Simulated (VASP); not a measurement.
Crystal: CoO.

```
Co O
1.0
     3.19765    0.00000    0.00000
    -1.59882    2.76924    0.00000
     0.00000    0.00000    5.22871
Co O
2 2
Direct
  0.33333 0.66667 0.50336
  0.00000 0.00000 0.00347
  0.33333 0.66667 0.87156
  0.00000 0.00000 0.37161
```

Base run:

* Program: VASP 6.6.1
* Functional: PBE
* Potentials or basis: VASP PAW PBE potentials, release 64 (Co, O)
* Cutoff: 520 eV
* k mesh: 10 × 10 × 5
* Occupations: fermi-dirac, width 0.05 eV
* Spin: collinear spin, ferrimagnetic start
* Starting moments: [2.0, -1.0, 0.0, 0.0] μB

Its results: band gap on the k mesh 0.14 eV (least direct gap 0.22 eV); pressure -0.7 GPa; net moment 0.00 μB per cell; site moments Co +2.30, -2.29; O -0.15, +0.15 μB; largest force 0.170 eV/Å.

Problem. The run is repeated on the same cell with these changes: functional from PBE to PBEsol. What comes out?

Solution. Band gap on the k mesh zero (filled and empty bands overlap); pressure -10.0 GPa; net moment 0.00 μB per cell; site moments Co +2.23, -2.23; O -0.16, +0.15 μB; largest force 0.097 eV/Å.

PBEsol binds more tightly than PBE, so the same cell stands under less pressure.

Caveats: the cell stands under tension (at least some runs); the PAW data sets were made with another functional, which shifts forces and pressure a little (at least some runs); semilocal functionals often make such compounds metallic where correlation or magnetic order opens a gap, which also shifts bond lengths (at least some runs).

A k mesh can miss the band edges.

Wall time of the runs with 4 atoms in the input: PBEsol single point, 70 s on one MPI rank of Intel Xeon 6975P-C (Granite Rapids); PBE single point, 88 s on one MPI rank of Intel Xeon Platinum 8488C (Sapphire Rapids). Launch command: `mpirun -np 1 vasp_std > vasp.out`. The times give a sense of scale, and aren't a controlled comparison. The hosts were shared with other jobs, which can slow a run.
